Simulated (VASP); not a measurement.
# ZnO (P6_3mc) in VASP: settings compared

The runs below take ZnO through single point, with HSE06, PBE.

Everything below comes from runs of VASP 6.6.1. Logs are shortened: lines on timing, memory, paths and dates and some standing lists are left out, and cuts for length are marked.

### Step 1. The cell of the first run

Symmetry: P6_3mc, No. 186, hexagonal system. Conventional cell: a = 3.365 Å, b = 3.365 Å, c = 4.976 Å, α = 90.00°, β = 90.00°, γ = 120.00°. Within 2.7 Å of Zn (site symmetry 3m) lie 4 O at 2.00 Å. O (site symmetry 3m) has 4 Zn at 2.00 Å within 2.7 Å.

### Step 2. Single point, HSE06 (epitaxial xy strain +4.0%)

Input file POSCAR:

```
ZnO
1.0
    3.3647545044      0.0000000000      0.0000000000
   -1.6823772522      2.9139628783      0.0000000000
    0.0000000000      0.0000000000      4.9764103583
Zn O
2 2
Direct
    0.3333333333      0.6666666667     -0.0137324436
    0.6666666667      0.3333333333      0.4862675564
    0.3333333333      0.6666666667      0.3887324436
    0.6666666667      0.3333333333      0.8887324436
```

Input file INCAR.step1:

```
SYSTEM = ZnO
PREC = Accurate
ENCUT = 520
EDIFF = 1E-5
ISMEAR = 0
SIGMA = 0.01
LREAL = .FALSE.
LASPH = .TRUE.
NELM = 60
ALGO = Normal
ISIF = 2
LWAVE = .TRUE.
NBANDS = 26
GGA = PE
KPAR = 2
```

Input file INCAR.step2:

```
SYSTEM = ZnO
PREC = Accurate
ENCUT = 520
EDIFF = 1E-6
ISMEAR = 0
SIGMA = 0.01
LREAL = .FALSE.
LASPH = .TRUE.
NELM = 60
ALGO = Normal
ISIF = 2
LWAVE = .FALSE.
LCHARG = .TRUE.
GGA = PE
LHFCALC = .TRUE.
HFSCREEN = 0.2079
PRECFOCK = Normal
LVHAR = .TRUE.
NBANDS = 26
ISTART = 1
KPAR = 2
```

Input file KPOINTS:

```
regular mesh
0
G
  6 6 4
  0 0 0
```

Potentials or basis: VASP PAW PBE potentials, release 64 (Zn, O).

Run with:

```bash
$ cat potpaw_PBE.64/Zn/POTCAR potpaw_PBE.64/O/POTCAR > POTCAR
$ cp INCAR.step1 INCAR
$ mpirun -np 2 vasp_std > vasp.out
$ cp INCAR.step2 INCAR
$ mpirun -np 2 vasp_std > vasp.out
```

OUTCAR:

```text
SYSTEM = ZnO
   PREC = Accurate
   ENCUT = 520
   EDIFF = 1E-6
   ISMEAR = 0
   LREAL = .FALSE.
   LASPH = .TRUE.
   NELM = 60
   ISIF = 2
   GGA = PE
   LHFCALC = .TRUE.
   HFSCREEN = 0.2079
   PRECFOCK = Normal
   ISTART = 1

 ion  position               nearest neighbor table
   1  0.333  0.667  0.986-   4 2.00   4 2.00   4 2.00   3 2.00
   2  0.667  0.333  0.486-   3 2.00   3 2.00   3 2.00   4 2.00
   3  0.333  0.667  0.389-   2 2.00   2 2.00   2 2.00   1 2.00
   4  0.667  0.333  0.889-   1 2.00   1 2.00   1 2.00   2 2.00

  LATTYP: Found a hexagonal cell.
 ALAT       =     3.3647545044
 C/A-ratio  =     1.4789817063

  Lattice vectors:

 A1 = (   3.3647545044,   0.0000000000,   0.0000000000)
 A2 = (  -1.6823772522,   2.9139628783,   0.0000000000)
 A3 = (   0.0000000000,   0.0000000000,   4.9764103583)

Analysis of symmetry for initial positions (statically):
=====================================================================
 Subroutine PRICEL returns:
 Original cell was already a primitive cell.

 Routine SETGRP: Setting up the symmetry group for a
 hexagonal supercell.

 Subroutine GETGRP returns: Found 12 space group operations
 (whereof  6 operations were pure point group operations)
 out of a pool of 24 trial point group operations.

The static configuration has the point symmetry C_3v.
 The point group associated with its full space group is C_6v.

Analysis of symmetry for dynamics (positions and initial velocities):
=====================================================================
 Subroutine PRICEL returns:
 Original cell was already a primitive cell.

 Routine SETGRP: Setting up the symmetry group for a
 hexagonal supercell.

 Subroutine GETGRP returns: Found 12 space group operations
 (whereof  6 operations were pure point group operations)
 out of a pool of 24 trial point group operations.

The dynamic configuration has the point symmetry C_3v.
 The point group associated with its full space group is C_6v.

 Subroutine INISYM returns: Found 12 space group operations
 (whereof  6 operations are pure point group operations),
 and found     1 'primitive' translations

----------------------------------------------------------------------------------------

                                     Primitive cell

  volume of cell :      48.7926

  direct lattice vectors                    reciprocal lattice vectors
     3.364754504  0.000000000  0.000000000     0.297198503  0.171587635  0.000000000
    -1.682377252  2.913962878  0.000000000     0.000000000  0.343175271  0.000000000
     0.000000000  0.000000000  4.976410358     0.000000000  0.000000000  0.200948059

  length of vectors
     3.364754504  3.364754504  4.976410358     0.343175271  0.343175271  0.200948059

  position of ions in fractional coordinates (direct lattice)
     0.333333333  0.666666667  0.986267556
     0.666666667  0.333333333  0.486267556
     0.333333333  0.666666667  0.388732444
     0.666666667  0.333333333  0.888732444

  ion indices of the primitive-cell ions
   primitive index   ion index
                 1           1
                 2           2
                 3           3
                 4           4

----------------------------------------------------------------------------------------

 KPOINTS: regular mesh

Automatic generation of k-mesh.
 Grid dimensions read from file:
 generate k-points for:    6    6    4

 Generating k-lattice:

  Cartesian coordinates                     Fractional coordinates (reciprocal lattice)
     0.049533084  0.028597939  0.000000000     0.166666667  0.000000000  0.000000000
     0.000000000  0.057195878  0.000000000     0.000000000  0.166666667  0.000000000
     0.000000000  0.000000000  0.050237015     0.000000000  0.000000000  0.250000000

  Length of vectors
     0.057195878  0.057195878  0.050237015

  Shift w.r.t. Gamma in fractional coordinates (k-lattice)
     0.000000000  0.000000000  0.000000000

 Subroutine IBZKPT returns following result:
 ===========================================

 Found     21 irreducible k-points:

 Following reciprocal coordinates:
            Coordinates               Weight
  0.000000  0.000000  0.000000      1.000000
  0.166667  0.000000  0.000000      6.000000
  0.333333 -0.000000  0.000000      6.000000
  0.500000 -0.000000  0.000000      3.000000
  0.166667  0.166667  0.000000      6.000000
  0.333333  0.166667  0.000000     12.000000
[... 13 lines left out ...]
  0.333333  0.166667  0.500000     12.000000
  0.333333  0.333333  0.500000      2.000000
   k-points           NKPTS =     21   k-points in BZ     NKDIM =    144   number of bands    NBANDS=     26
   number of dos      NEDOS =    301   number of ions     NIONS =      4
   total plane-waves  NPLWV =  31360
   dimension x,y,z NGX =    28 NGY =   28 NGZ =   40
   dimension x,y,z NGXF=    56 NGYF=   56 NGZF=   80
   ions per type =               2   2
   NGX,Y,Z   is equivalent  to a cutoff of  13.83, 13.83, 13.36 a.u.
[... 72 lines left out ...]
 fundamental gap:      2.4764841274
 Fermi energy:        -0.2758853709

 k-point     1 :       0.0000    0.0000    0.0000
  band No.  band energies     occupation
      1     -19.5264      2.00000
      2     -18.6925      2.00000
      3      -6.8150      2.00000
      4      -6.8150      2.00000
      5      -6.6774      2.00000
      6      -6.6774      2.00000
[... 18 lines left out ...]
     25      15.3422      0.00000
     26      17.2328      0.00000

 k-point     2 :       0.1667    0.0000    0.0000
  band No.  band energies     occupation
      1     -19.3905      2.00000
      2     -18.6530      2.00000
      3      -6.8676      2.00000
      4      -6.7204      2.00000
      5      -6.6485      2.00000
      6      -6.5564      2.00000
[... 18 lines left out ...]
     25      15.7982      0.00000
     26      16.0111      0.00000

 k-point     3 :       0.3333   -0.0000    0.0000
  band No.  band energies     occupation
      1     -19.0815      2.00000
      2     -18.6014      2.00000
      3      -6.8659      2.00000
      4      -6.5568      2.00000
      5      -6.5525      2.00000
      6      -6.2851      2.00000
[... 18 lines left out ...]
     25      15.0891      0.00000
     26      15.7134      0.00000

 k-point     4 :       0.5000   -0.0000    0.0000
  band No.  band energies     occupation
      1     -18.8792      2.00000
      2     -18.6184      2.00000
      3      -6.8204      2.00000
      4      -6.4992      2.00000
      5      -6.3857      2.00000
      6      -6.1480      2.00000
[... 18 lines left out ...]
     25      15.2184      0.00000
     26      15.7051      0.00000

 k-point     5 :       0.1667    0.1667    0.0000
  band No.  band energies     occupation
      1     -19.1666      2.00000
      2     -18.6083      2.00000
      3      -6.8255      2.00000
      4      -6.6654      2.00000
      5      -6.5280      2.00000
      6      -6.4262      2.00000
[... 18 lines left out ...]
     25      14.5363      0.00000
     26      16.3420      0.00000

 k-point     6 :       0.3333    0.1667    0.0000
  band No.  band energies     occupation
      1     -18.8863      2.00000
      2     -18.6137      2.00000
      3      -6.7299      2.00000
      4      -6.5537      2.00000
      5      -6.3361      2.00000
      6      -6.2194      2.00000
[... 340 lines left out ...]
 k-point    18 :       0.5000   -0.0000    0.5000
  band No.  band energies     occupation
      1     -18.7303      2.00000
      2     -18.7303      2.00000
      3      -6.9141      2.00000
      4      -6.9141      2.00000
      5      -6.3212      2.00000
      6      -6.3212      2.00000
[... 18 lines left out ...]
     25      15.3275      0.00000
     26      15.3275      0.00000

 k-point    19 :       0.1667    0.1667    0.5000
  band No.  band energies     occupation
      1     -18.8780      2.00000
      2     -18.8780      2.00000
      3      -6.8783      2.00000
      4      -6.8783      2.00000
      5      -6.5822      2.00000
      6      -6.5822      2.00000
[... 18 lines left out ...]
     25      15.0353      0.00000
     26      15.0353      0.00000

 k-point    20 :       0.3333    0.1667    0.5000
  band No.  band energies     occupation
      1     -18.7319      2.00000
      2     -18.7319      2.00000
      3      -6.8171      2.00000
      4      -6.8171      2.00000
      5      -6.3740      2.00000
      6      -6.3740      2.00000
[... 18 lines left out ...]
     25      15.8971      0.00000
     26      15.8971      0.00000

 k-point    21 :       0.3333    0.3333    0.5000
  band No.  band energies     occupation
      1     -18.6840      2.00000
      2     -18.6840      2.00000
      3      -6.6929      2.00000
      4      -6.6929      2.00000
      5      -6.3844      2.00000
      6      -6.3844      2.00000
[... 18 lines left out ...]
     25      17.4819      0.00000
     26      17.4819      0.00000

------------------------ aborting loop because EDIFF is reached ----------------------------------------

  FORCE on cell =-STRESS in cart. coord.  units (eV):
  Direction    XX          YY          ZZ          XY          YZ          ZX
  --------------------------------------------------------------------------------------
  -------------------------------------------------------------------------------------
  Total       -1.6349699     -1.6349699      0.7915409      0.0000000      0.0000000      0.0000000
  in kB      -53.6867065    -53.6867065     25.9914400      0.0000000      0.0000000      0.0000000
  external PRESSURE =     -27.1273244 kB  Pullay stress =       0.0000000 kB

 VOLUME and BASIS-vectors are now :
 -----------------------------------------------------------------------------
  energy-cutoff  :      520.00
  volume of cell :       48.79
      direct lattice vectors                 reciprocal lattice vectors
     3.364754504  0.000000000  0.000000000     0.297198503  0.171587635  0.000000000
    -1.682377252  2.913962878  0.000000000     0.000000000  0.343175271  0.000000000
     0.000000000  0.000000000  4.976410358     0.000000000  0.000000000  0.200948059

 POSITION                                       TOTAL-FORCE (eV/Angst)
 -----------------------------------------------------------------------------------
     -0.00000      1.94264      4.90807         0.000000      0.000000     -0.009509
      1.68238      0.97132      2.41987        -0.000000      0.000000     -0.009509
     -0.00000      1.94264      1.93449         0.000000     -0.000000      0.009509
      1.68238      0.97132      4.42270        -0.000000      0.000000      0.009509
 -----------------------------------------------------------------------------------
    total drift:                                0.000000      0.000030      0.002891

  FREE ENERGIE OF THE ION-ELECTRON SYSTEM (eV)
  ---------------------------------------------------
  free  energy   TOTEN  =       -22.6405232850 eV

  energy  without entropy=      -22.6405232850  energy(sigma->0) =      -22.64052329
```

It took 71 min on 2 MPI ranks of Intel Xeon Platinum 8259CL at 2.50GHz (Skylake/Cascade Lake), shared host; peak memory 0.3 GiB.

Results:

```yaml
Free_energy: -22.6405 eV
Pressure: -2.7 GPa
Largest_force: 0.010 eV/Å
Band_gap_on_the_k_mesh: 2.48 eV
```

Forces in eV/Å, atoms in the order of the input:
```
Zn   0.000  0.000 -0.010
Zn   0.000  0.000 -0.010
O    0.000  0.000  0.010
O    0.000  0.000  0.010
```

Caveat: the cell differs from its parent crystal (epitaxial xy strain +4.0%); the stress differs along the axes, from -5 to 3 GPa; the PAW data sets were made with another functional, which shifts forces and pressure a little.

### Step 3. Single point, PBE

This run uses another cell than the first one, of 11.81 Å³/atom.

Input file INCAR:

```
PREC = Accurate
ENCUT = 1340
EDIFF = 1E-6
ISMEAR = -1
SIGMA = 0.02
LREAL = False
LASPH = True
NELM = 120
ALGO = Normal
ISIF = 2
LWAVE = False
LCHARG = False
GGA = PE
NBANDS = 26
GGA_COMPAT = False
```

Input file KPOINTS:

```
Automatic mesh
0
Gamma
  12 12 6
```

Input file POSCAR:

```
ZnO
1.0
    3.2353408696      0.0000000000      0.0000000000
   -1.6176704348      2.8018873830      0.0000000000
    0.0000000000      0.0000000000      5.2109518453
Zn O
2 2
Direct
    0.3333333333      0.6666666667     -0.0023477531
    0.6666666667      0.3333333333      0.4976522469
    0.3333333333      0.6666666667      0.3773477531
    0.6666666667      0.3333333333      0.8773477531
```

Potentials or basis: VASP PAW PBE potentials, release 64 (Zn, O_h).

Run with:

```bash
$ cat potpaw_PBE.64/Zn/POTCAR potpaw_PBE.64/O_h/POTCAR > POTCAR
$ mpirun -np 1 vasp_std > vasp.out
```

It took 6.3 min on 1 thread of AMD EPYC 7R43 (Zen 3), shared host; peak memory 0.48 GiB.

Results (log left out):

| Item | Value |
| --- | --- |
| Free energy | -17.8237 eV |
| Pressure | 7.0 GPa |
| Largest force | 0.004 eV/Å |
| Band gap on the k mesh | 0.80 eV |

Forces on the atoms (eV/Å):
```
Zn   0.000  0.000  0.004
Zn   0.000  0.000  0.004
O    0.000  0.000 -0.004
O    0.000  0.000 -0.004
```

Stress tensor (GPa, compression positive):
```
6.97 0.00 0.00
0.00 6.97 0.00
0.00 0.00 7.09
```

Levels at points of the mesh, in eV from the valence-band top:
```
           k point  band 16  band 17  band 18  band 19  band 20  band 21
(0.00, 0.00, 0.00)    -0.09     0.00     0.00     0.80     5.25     8.23
(0.50, 0.00, 0.00)    -2.29    -1.30    -0.85     5.81     6.88     7.60
(0.00, 0.00, 0.50)    -0.40    -0.40    -0.40     3.47     3.47    10.10
(0.50, 0.00, 0.50)    -1.53    -1.39    -1.39     5.72     5.72     8.47
```

Caveat: the cell stands under pressure; semilocal functionals underestimate gaps, and a narrow one can read as zero.

### Step 4. Single point, PBE (epitaxial xy strain +4.0%)

Input file INCAR:

```
SYSTEM = ZnO
PREC     = Accurate       ! precision mode
ENCUT    = 1340           ! plane-wave cutoff, eV
EDIFF    = 1E-6           ! SCF threshold, eV
ISMEAR   = -1             ! smearing method
SIGMA    = 0.02           ! smearing width, eV
LREAL    = .False.        ! projectors in reciprocal space
LASPH    = .True.         ! aspherical terms in the spheres
NELM     = 120            ! most SCF steps
ALGO     = Normal         ! electronic algorithm
ISIF     = 2              ! what is computed and relaxed
LWAVE    = .False.        ! write WAVECAR
LCHARG   = .False.        ! write CHGCAR
GGA      = PE             ! functional
NBANDS   = 26             ! bands
GGA_COMPAT= .False.
```

Input file KPOINTS:

```
regular mesh
0
Gamma
  12 12 6
  0 0 0
```

Input file POSCAR:

```
ZnO
1.0
    3.3647545044      0.0000000000      0.0000000000
   -1.6823772522      2.9139628783      0.0000000000
    0.0000000000      0.0000000000      4.9764103583
Zn O
2 2
Direct
    0.3333333333      0.6666666667     -0.0137324436
    0.6666666667      0.3333333333      0.4862675564
    0.3333333333      0.6666666667      0.3887324436
    0.6666666667      0.3333333333      0.8887324436
```

Run with:

```bash
$ cat potpaw_PBE.64/Zn/POTCAR potpaw_PBE.64/O_h/POTCAR > POTCAR
$ mpirun -np 1 vasp_std > vasp.out
```

It took 3.7 min on 1 thread of Intel Xeon 6975P-C (Granite Rapids), shared host; peak memory 0.51 GiB.

It converged, with:

- Free energy: -17.8003 eV
- Pressure: 1.4 GPa
- Largest force: 0.042 eV/Å
- Band gap on the k mesh: 0.82 eV

Forces on the atoms (eV/Å):
```
Zn   0.000  0.000 -0.042
Zn   0.000  0.000 -0.042
O    0.000  0.000  0.042
O    0.000  0.000  0.042
```

Stress tensor (GPa, compression positive):
```
-1.16  0.00  0.00
 0.00 -1.16  0.00
 0.00  0.00  6.59
```

Levels at points of the mesh, in eV from the valence-band top:
```
           k point  band 15  band 16  band 17  band 18  band 19  band 20  band 21  band 22
(0.00, 0.00, 0.00)    -0.79    -0.10     0.00     0.00     0.82     4.85     8.86    12.08
(0.50, 0.00, 0.00)    -2.58    -2.32    -1.09    -0.90     5.61     6.74     7.92     8.30
(0.00, 0.00, 0.50)    -0.38    -0.38    -0.38    -0.38     3.58     3.58    10.51    10.51
(0.50, 0.00, 0.50)    -1.56    -1.56    -0.93    -0.93     5.83     5.83     8.26     8.26
```

Caveat: the cell differs from its parent crystal (epitaxial xy strain +4.0%); the stress differs along the axes, from -1 to 7 GPa.

### Step 5. The runs side by side

```csv
level,potentials or basis,cell,k mesh,cutoff (eV),smearing,grid for exact exchange (PRECFOCK),share of exact exchange,screening parameter,gap on the mesh (eV),pressure (GPa),largest force (eV/Å)
HSE06,"VASP PAW PBE potentials, release 64 (Zn, O)","a = 3.365, b = 3.365, c = 4.976 Å, angles 90.0, 90.0, 120.0°, 4 atoms, atomic positions A",6 × 6 × 4,520,gaussian 0.01 eV,Normal,0.25,0.2079 1/Å,2.48,-2.7,0.01
PBE,"VASP PAW PBE potentials, release 64 (Zn, O_h)","a = 3.235, b = 3.235, c = 5.211 Å, angles 90.0, 90.0, 120.0°, 4 atoms, atomic positions B",12 × 12 × 6,1340,fermi-dirac 0.02 eV,-,-,-,0.80,7.0,-
PBE,"VASP PAW PBE potentials, release 64 (Zn, O_h)","a = 3.365, b = 3.365, c = 4.976 Å, angles 90.0, 90.0, 120.0°, 4 atoms, atomic positions A",12 × 12 × 6,1340,fermi-dirac 0.02 eV,-,-,-,0.82,1.4,0.04
```

Alike in all rows: task single point; no spin polarisation.

Caveats: the stress differs along the axes, from -5 to 3 GPa (at least some runs); the PAW data sets were made with another functional, which shifts forces and pressure a little (at least some runs); the cell stands under pressure (at least some runs); semilocal functionals underestimate gaps, and a narrow one can read as zero (at least some runs); the stress differs along the axes, from -1 to 7 GPa (at least some runs).

Total energies depend on the potentials used, so only differences within one code and one set of settings carry meaning.
